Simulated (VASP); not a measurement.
## Na3HO: single point with PBE

Crystal: Na3HO.

```xyz
5
Lattice="4.8400 0.0000 0.0000 0.0000 4.8400 0.0000 0.0000 0.0000 4.8400" Properties=species:S:1:pos:R:3 pbc="T T T"
H     0.0000    0.0000    0.0000
O     2.4200    2.4200    2.4200
Na    2.4200    2.4200    0.0000
Na    2.4200    0.0000    2.4200
Na    0.0000    2.4200    2.4200
```

```
Program                : VASP 6.6.1
Task                   : single point
Functional             : PBE
Potentials or basis    : VASP PAW PBE potentials, release 64 (H, O, Na_pv)
Cutoff                 : 600 eV
k mesh                 : 4 × 4 × 4
Occupations            : gaussian, width 0.05 eV
Spin                   : no spin polarisation
Dipole correction      : no
Further INCAR settings : ALGO = Normal; EDIFF = 1e-06; NBANDS = 22
```

* Pressure: -4.4 GPa
* Band gap on the k mesh: 2.04 eV

Levels at points of the mesh, in eV from the valence-band top:
| k point | band 10 | band 11 | band 12 | band 13 | band 14 | band 15 | band 16 | band 17 | band 18 | band 19 |
| --- | --- | --- | --- | --- | --- | --- | --- | --- | --- | --- |
| (0.00, 0.00, 0.00) | -14.60 | -1.52 | -0.38 | -0.38 | -0.38 | 3.63 | 5.92 | 5.92 | 6.39 | 6.39 |
| (0.50, 0.00, 0.00) | -14.55 | -1.55 | -0.35 | -0.35 | 0.00 | 2.04 | 5.19 | 6.58 | 6.58 | 6.87 |
| (0.50, 0.50, 0.00) | -14.50 | -0.83 | -0.83 | -0.59 | -0.32 | 3.68 | 3.68 | 4.75 | 5.74 | 8.04 |
| (0.50, 0.50, 0.50) | -14.46 | -0.71 | -0.71 | -0.71 | -0.27 | 3.76 | 3.76 | 3.76 | 6.29 | 6.29 |

Wall time 27 s on 1 thread of Intel Xeon 8481C, with other jobs on the host, peak memory 0.24 GiB.

Caveat: the cell stands under tension. A k mesh can miss the band edges.
